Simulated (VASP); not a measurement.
# HfB2 in VASP: a series of runs, part 2 of 2

VASP 6.6.1. Earlier steps stand in the parts before.

## (4) Relaxation of shape and atoms at fixed volume, PBEsol (volume scaled by 1.020)

The input, INCAR:

```
SYSTEM = HfB2
PREC     = Accurate       ! precision mode
ENCUT    = 600            ! plane-wave cutoff, eV
EDIFF    = 1E-7           ! SCF threshold, eV
ISMEAR   = 0              ! smearing method
SIGMA    = 0.05           ! smearing width, eV
LREAL    = .False.        ! projectors in reciprocal space
LASPH    = .True.         ! aspherical terms in the spheres
NELM     = 80             ! most SCF steps
ALGO     = Normal         ! electronic algorithm
ISIF     = 4              ! what is computed and relaxed
LWAVE    = .False.        ! write WAVECAR
LCHARG   = .False.        ! write CHGCAR
GGA      = PS             ! functional
IBRION   = 2              ! ionic algorithm
NSW      = 60             ! ionic steps
EDIFFG   = -0.01          ! ionic threshold
```

The input, KPOINTS:

```
Automatic mesh
0
Gamma
  12 12 10
  0 0 0
```

The input, POSCAR:

```
HfB2
1.0
    3.1482623597      0.0000000000      0.0000000000
   -1.5741311798      2.7264751813      0.0000000000
    0.0000000000      0.0000000000      3.4695183759
Hf B
1 2
Direct
    0.0000000000      0.0000000000      0.0000000000
    0.3333333333      0.6666666667      0.5000000000
    0.6666666667      0.3333333333      0.5000000000
```

On the command line:

```bash
$ cat potpaw_PBE.64/Hf_pv/POTCAR potpaw_PBE.64/B/POTCAR > POTCAR
$ mpirun -np 1 vasp_std > vasp.out
```

Run time: 30 s. Hardware: 1 thread of Intel Xeon 6975P-C (Granite Rapids), shared host; peak memory 0.2 GiB.

It converged, with:

```yaml
Free_energy: -27.8595 eV
Energy_gained_by_relaxing: 0.0 meV/atom
Ionic_steps: 2
Pressure_after_relaxing: -5.1 GPa
Band_gap_on_the_k_mesh: zero (band 8 reaches 8.28 eV, above the bottom of band 9 at 6.97 eV)
```

The path:
| step | energy change (eV) | largest force (eV/Å) | pressure (GPa) | volume (Å³) |
| --- | --- | --- | --- | --- |
| 1 | 0.0000 | 0.0000 | -5.16 | 29.78 |
| 2 | -0.0001 | 0.0000 | -5.11 | 29.78 |

Final structure:
```
Hf B
1.0
     3.14547    0.00000    0.00000
    -1.57273    2.72406    0.00000
     0.00000    0.00000    3.47568
Hf B
1 2
Direct
  0.00000 0.00000 0.00000
  0.33333 0.66667 0.50000
  0.66667 0.33333 0.50000
```

Levels at points of the mesh, in eV from the Fermi level:
```tsv
k point	band 5	band 6	band 7	band 8	band 9	band 10	band 11	band 12
(0.00, 0.00, 0.00)	-3.17	-3.05	-3.05	-2.87	3.83	3.83	4.53	4.53
(0.50, 0.00, 0.00)	-9.14	-4.25	-3.56	-3.04	2.00	2.55	5.42	5.53
(0.00, 0.00, 0.50)	-8.51	-1.32	-1.32	0.12	0.12	0.83	0.83	2.11
(0.50, 0.00, 0.50)	-7.60	-5.11	-4.86	-2.80	3.85	4.00	6.07	7.08
```

Caveat: the cell differs from its parent crystal (volume scaled by 1.020); the PAW data sets were made with another functional, which shifts forces and pressure a little; spin-orbit coupling is left out, which moves the levels of the heavy elements.

## (5) Relaxation of shape and atoms at fixed volume, PBEsol (volume scaled by 1.040)

The input, INCAR:

```
SYSTEM = HfB2
PREC = Accurate
ENCUT = 600
EDIFF = 1E-6
ISMEAR = 0
SIGMA = 0.05
LREAL = .FALSE.
LASPH = .TRUE.
NELM = 60
ALGO = Normal
ISIF = 4
LWAVE = .FALSE.
LCHARG = .FALSE.
GGA = PS
IBRION = 2
NSW = 60
EDIFFG = -0.01
```

The input, KPOINTS:

```
regular mesh
0
G
  12 12 10
  0 0 0
```

The input, POSCAR:

```
HfB2
1.0
    3.1667800392      0.0000000000      0.0000000000
   -1.5833900196      2.7425119622      0.0000000000
    0.0000000000      0.0000000000      3.4962976310
Hf B
1 2
Direct
    0.0000000000      0.0000000000      0.0000000000
    0.3333333333      0.6666666667      0.5000000000
    0.6666666667      0.3333333333      0.5000000000
```

Potentials or basis: VASP PAW PBE potentials, release 64 (Hf_pv, B).

On the command line:

```bash
$ cat potpaw_PBE.64/Hf_pv/POTCAR potpaw_PBE.64/B/POTCAR > POTCAR
$ mpirun -np 1 vasp_std > vasp.out
```

OUTCAR:

```text
SYSTEM = HfB2
   PREC = Accurate
   ENCUT = 600
   EDIFF = 1E-6
   ISMEAR = 0
   LREAL = .FALSE.
   LASPH = .TRUE.
   NELM = 60
   ISIF = 4
   GGA = PS
   IBRION = 2
   NSW = 60
   EDIFFG = -0.01

 ion  position               nearest neighbor table
   1  0.000  0.000  0.000-   2 2.53   3 2.53   2 2.53   3 2.53   3 2.53   3 2.53   2 2.53   2 2.53
                             3 2.53   3 2.53   2 2.53   2 2.53
   2  0.333  0.667  0.500-   3 1.83   3 1.83   3 1.83   1 2.53   1 2.53   1 2.53   1 2.53   1 2.53
                             1 2.53
[... 602 lines left out ...]
     11      10.7361      0.00000
     12      12.1559      0.00000

 [... further k-points ...]
[... 5 lines left out ...]
  --------------------------------------------------------------------------------------
  -------------------------------------------------------------------------------------
  Total       -1.8329699     -1.8329699     -1.8359357      0.0000000      0.0000000      0.0000000
  in kB      -96.7143876    -96.7143876    -96.8708736      0.0000000      0.0000000      0.0000000
  external PRESSURE =     -96.7665496 kB  Pullay stress =       0.0000000 kB

 VOLUME and BASIS-vectors are now :
 -----------------------------------------------------------------------------
  energy-cutoff  :      600.00
  volume of cell :       30.37
      direct lattice vectors                 reciprocal lattice vectors
     3.164291354  0.000000000  0.000000000     0.316026525  0.182457999 -0.000000000
    -1.582145677  2.740356698  0.000000000    -0.000000000  0.364915998 -0.000000000
     0.000000000  0.000000000  3.501799403     0.000000000 -0.000000000  0.285567471

 POSITION                                       TOTAL-FORCE (eV/Angst)
 -----------------------------------------------------------------------------------
      3.16429      0.00000      0.00000         0.000000     -0.000000     -0.000000
     -0.00000      1.82690      1.75090         0.000000      0.000000     -0.000000
      1.58215      0.91345      1.75090        -0.000000      0.000000      0.000000
 -----------------------------------------------------------------------------------
    total drift:                               -0.000000      0.000000     -0.000000

  FREE ENERGIE OF THE ION-ELECTRON SYSTEM (eV)
  ---------------------------------------------------
  free  energy   TOTEN  =       -27.8326838744 eV

  energy  without entropy=      -27.8320376259  energy(sigma->0) =      -27.83236075

 reached required accuracy - stopping structural energy minimisation
```

CONTCAR:

```text
HfB2
   1.00000000000000
     3.1642913542603832    0.0000000000000000    0.0000000000000000
    -1.5821456771301916    2.7403566978168685    0.0000000000000000
     0.0000000000000000    0.0000000000000000    3.5017994031124515
  Hf              B
     1     2
Direct
     1.0000000000000000    0.0000000000000000    0.0000000000000000
     0.3333333332999970    0.6666666667000030    0.5000000000000000
     0.6666666667000030    0.3333333332999970    0.5000000000000000

  0.00000000E+00  0.00000000E+00  0.00000000E+00
  0.00000000E+00  0.00000000E+00  0.00000000E+00
  0.00000000E+00  0.00000000E+00  0.00000000E+00
```

Run time: 27 s. Hardware: 1 thread of Intel Xeon 6975P-C (Granite Rapids), shared host; peak memory 0.2 GiB.

Results:

```yaml
Free_energy: -27.8327 eV
Energy_gained_by_relaxing: 0.0 meV/atom
Ionic_steps: 2
Pressure_after_relaxing: -9.7 GPa
Band_gap_on_the_k_mesh: zero (band 8 reaches 8.09 eV, above the bottom of band 9 at 6.82 eV)
```

The path:
```
step  energy change (eV)  largest force (eV/Å)  pressure (GPa)  volume (Å³)
   1              0.0000                0.0000           -9.72        30.37
   2             -0.0001                0.0000           -9.68        30.37
```

Final structure:
```
Hf B
1.0
     3.16429    0.00000    0.00000
    -1.58215    2.74036    0.00000
     0.00000    0.00000    3.50180
Hf B
1 2
Direct
  0.00000 0.00000 0.00000
  0.33333 0.66667 0.50000
  0.66667 0.33333 0.50000
```

Levels at points of the mesh, in eV from the Fermi level:
```csv
k point,band 6,band 7,band 8,band 9,band 10,band 11
"(0.00, 0.00, 0.00)",-3.00,-3.00,-2.89,3.74,3.74,4.42
"(0.50, 0.00, 0.00)",-4.19,-3.53,-2.98,1.95,2.49,5.27
"(0.00, 0.00, 0.50)",-1.30,-1.30,0.13,0.13,0.81,0.81
"(0.50, 0.00, 0.50)",-5.03,-4.79,-2.83,3.75,3.87,5.92
```

Caveat: the cell differs from its parent crystal (volume scaled by 1.040); the PAW data sets were made with another functional, which shifts forces and pressure a little; spin-orbit coupling is left out, which moves the levels of the heavy elements.

## (6) Single point, PBEsol

This run uses another cell than the first one, of 9.73 Å³/atom, 1.042 times its volume.

The input, INCAR:

```
SYSTEM = HfB2
PREC = Accurate ; ENCUT = 520
EDIFF = 1E-7 ; ISMEAR = 0
SIGMA = 0.05 ; LREAL = .FALSE.
LASPH = .TRUE. ; NELM = 60
ALGO = Normal ; ISIF = 2
LWAVE = .FALSE. ; LCHARG = .TRUE.
GGA = PS ; LELF = .TRUE.
LVHAR = .TRUE. ; NBANDS = 15
```

KPOINTS is that of step 5.

The input, POSCAR:

```
HfB2
1.0
    3.1275495077      0.0000000000      0.0000000000
   -1.5637747538      2.7085373252      0.0270853733
    0.0000000000      0.0344669194      3.4466919363
Hf B
1 2
Direct
    0.0000000000      0.0000000000      0.0000000000
    0.3333333333      0.6666666667      0.5000000000
    0.6666666667      0.3333333333      0.5000000000
```

Potentials or basis: VASP PAW PBE potentials, release 64 (Hf_pv, B).

On the command line:

```bash
$ cat potpaw_PBE.64/Hf_pv/POTCAR potpaw_PBE.64/B/POTCAR > POTCAR
$ mpirun -np 1 vasp_std > vasp.out
```

It took 98 s on 1 thread of Intel Xeon 6975P-C, shared host; peak memory 0.29 GiB.

It converged, with:

```yaml
Free_energy: -27.8569 eV
Pressure: 0.1 GPa
Largest_force: 0.004 eV/Å
Band_gap_on_the_k_mesh: zero (band 8 reaches 8.42 eV, above the bottom of band 9 at 7.13 eV)
```

Forces on the atoms (eV/Å):
```
Hf   0.000  0.000  0.000
B    0.000  0.001 -0.003
B    0.000 -0.001  0.003
```

Stress tensor (GPa, compression positive):
```
-0.19  0.00  0.00
 0.00 -0.07 -5.41
 0.00 -5.41  0.45
```

Levels at points of the mesh, in eV from the Fermi level:
```csv
k point,band 4,band 5,band 6,band 7,band 8,band 9,band 10,band 11,band 12,band 13
"(0.00, 0.00, 0.00)",-13.95,-3.19,-3.10,-3.10,-2.82,3.90,3.91,4.69,4.72,4.90
"(0.50, 0.00, 0.00)",-10.00,-9.14,-4.29,-3.57,-3.09,2.07,2.60,5.62,5.66,6.32
"(0.00, 0.50, 0.00)",-9.99,-9.14,-4.29,-3.57,-3.09,2.06,2.62,5.59,5.66,6.32
"(0.00, 0.00, 0.50)",-11.41,-8.57,-1.32,-1.32,0.09,0.10,0.85,0.85,2.24,4.98
"(0.50, 0.00, 0.50)",-10.53,-7.61,-5.20,-4.90,-2.75,3.96,4.17,6.22,7.34,7.39
"(0.00, 0.50, 0.50)",-10.53,-7.61,-5.19,-4.92,-2.75,3.97,4.15,6.22,7.34,7.42
```

Caveat: the PAW data sets were made with another functional, which shifts forces and pressure a little; spin-orbit coupling is left out, which moves the levels of the heavy elements.

## (7) Overview

| task | cell | cutoff (eV) | gap on the mesh (eV) | pressure (GPa) |
| --- | --- | --- | --- | --- |
| relaxation of shape and atoms at fixed volume | relaxed from a = 3.087, b = 3.087, c = 3.397 Å, angles 90.0, 90.0, 120.0°, 3 atoms | 600 | none | 11.6 |
| relaxation of shape and atoms at fixed volume | relaxed from a = 3.107, b = 3.107, c = 3.424 Å, angles 90.0, 90.0, 120.0°, 3 atoms | 600 | none | 5.5 |
| relaxation of shape and atoms at fixed volume | relaxed from a = 3.148, b = 3.148, c = 3.470 Å, angles 90.0, 90.0, 120.0°, 3 atoms | 600 | none | -5.1 |
| relaxation of shape and atoms at fixed volume | relaxed from a = 3.167, b = 3.167, c = 3.496 Å, angles 90.0, 90.0, 120.0°, 3 atoms | 600 | none | -9.7 |
| single point | a = 3.128, b = 3.128, c = 3.447 Å, angles 89.0, 90.0, 120.0°, 3 atoms | 520 | none | 0.1 |

Alike in all rows: level PBEsol; potentials or basis VASP PAW PBE potentials, release 64 (Hf_pv, B); no spin polarisation; k mesh 12 × 12 × 10; smearing gaussian 0.05 eV.

Caveats: the PAW data sets were made with another functional, which shifts forces and pressure a little; spin-orbit coupling is left out, which moves the levels of the heavy elements; the relaxation stopped at its first step, so nothing moved (some runs).

Absolute energies hang on the potentials; compare differences alone.
